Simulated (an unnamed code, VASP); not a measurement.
ScTi2O2 in VASP and in the unnamed code

INCAR

```
PREC = Accurate
ENCUT = 520
EDIFF = 1E-7
ISMEAR = 0
SIGMA = 0.1
LREAL = False
LASPH = True
NELM = 80
ALGO = Normal
ISIF = 2
LWAVE = False
LCHARG = False
GGA = PE
NBANDS = 58
```

Contents of KPOINTS:

```
regular mesh
0
Gamma
  12 12 2
```

The input POSCAR:

```
ScTi2O2
1.0
    3.0249096460      0.0000000000      0.0000000000
   -1.5124548230      2.6196485975      0.0000000000
    0.0000000000      0.0000000000     15.0328574559
Sc Ti O
2 4 4
Direct
    0.3333333333      0.6666666667      0.2500000000
    0.6666666667      0.3333333333      0.7500000000
    0.6666666667      0.3333333333      0.0750011767
    0.6666666667      0.3333333333      0.4249988233
    0.3333333333      0.6666666667      0.9249988233
    0.3333333333      0.6666666667      0.5750011767
    0.0000000000      0.0000000000      0.1586359265
    0.0000000000      0.0000000000      0.3413640735
    0.0000000000      0.0000000000      0.6586359265
    0.0000000000      0.0000000000      0.8413640735
```

Input for the unnamed code:

```yaml
crystal:
  lattice:
    - [3.024909646, 0.0, 0.0]
    - [-1.512454823, 2.6196485975, 0.0]
    - [0.0, 0.0, 15.0328574559]
  atoms:
    - { symbol: Sc, position: [0.3333333333, 0.6666666667, 0.25] }
    - { symbol: Sc, position: [0.6666666667, 0.3333333333, 0.75] }
    - { symbol: Ti, position: [0.6666666667, 0.3333333333, 0.0750011767] }
    - { symbol: Ti, position: [0.6666666667, 0.3333333333, 0.4249988233] }
    - { symbol: Ti, position: [0.3333333333, 0.6666666667, 0.9249988233] }
    - { symbol: Ti, position: [0.3333333333, 0.6666666667, 0.5750011767] }
    - { symbol: O, position: [0.0, 0.0, 0.1586359265] }
    - { symbol: O, position: [0.0, 0.0, 0.3413640735] }
    - { symbol: O, position: [0.0, 0.0, 0.6586359265] }
    - { symbol: O, position: [0.0, 0.0, 0.8413640735] }
basis:
  ecutwfc: 420
kpoints:
  mp_grid: { grid: [12, 12, 2] }
  band_path:
    path:
      - [[0.0, 0.0, 0.0], [0.5, 0.0, 0.0], [0.33333333, 0.33333333, 0.0], [0.0, 0.0, 0.0], [0.0, 0.0, 0.5], [0.5, 0.0, 0.5], [0.33333333, 0.33333333, 0.5], [0.0, 0.0, 0.5]]
      - [[0.5, 0.0, 0.5], [0.5, 0.0, 0.0]]
      - [[0.33333333, 0.33333333, 0.5], [0.33333333, 0.33333333, 0.0]]
    npoints: 14
hamiltonian:
  xc: pbe
scf:
  occupations: { method: gaussian, width: 0.1 }
  n_extra_bands: 25
output:
  forces: true
  stress: true
  eigenvalues: true
  populations: true
  dos: { projected: true, de: 0.02, nscf_kmesh: { grid: [15, 15, 3] } }
  bader: true
  write_density: true
  write_potential: true
  elf: true
  volumetric_format: npy
```

Alike in both runs: task single point; functional PBE; k mesh 12 × 12 × 2; occupations gaussian, width 0.1 eV; no spin polarisation.

|  | VASP | unnamed code |
| --- | --- | --- |
| version | VASP 6.6.1 | unnamed code |
| potentials or method | VASP PAW PBE potentials, release 64 (Sc_sv, Ti_sv, O) | scalar-relativistic, plane waves, PAW |
| plane-wave cutoff (eV) | 520 | 420 |
| valence electrons in the cell | 94 | 94 |

|  | VASP | unnamed code | unnamed code less VASP |
| --- | --- | --- | --- |
| gap on the k mesh at the Fermi level (eV) | none | none | - |
| pressure (GPa) | 0.6 | 0.0 | -0.55 |
| rms of the force components (eV/Å) | 0.019 | 0.001 | -0.0178 |

Atom by atom the forces differ by 0.019 eV/Å (rms over components). A gap of «none» marks a metal or a gap that the smearing closes.

Time and hardware:

|  | VASP | unnamed code |
| --- | --- | --- |
| wall time | not given | 88 s |
| run on | 1 core | 1 thread |
| processor | Intel Xeon 6975P-C (Granite Rapids) | AMD EPYC 9R45 (Zen 5) |
| launch command | `mpirun -np 1 vasp_std > vasp.out` | `dft run input.yaml --threads 1 --pin off --max-ram 2560MiB --backend cpu --events-out ev --progress --plain --runs-dir out` |

Each time is that of a single run on a host shared with other jobs, which can slow it. A run may also have computed things that aren't shown. The unnamed code was a development build.
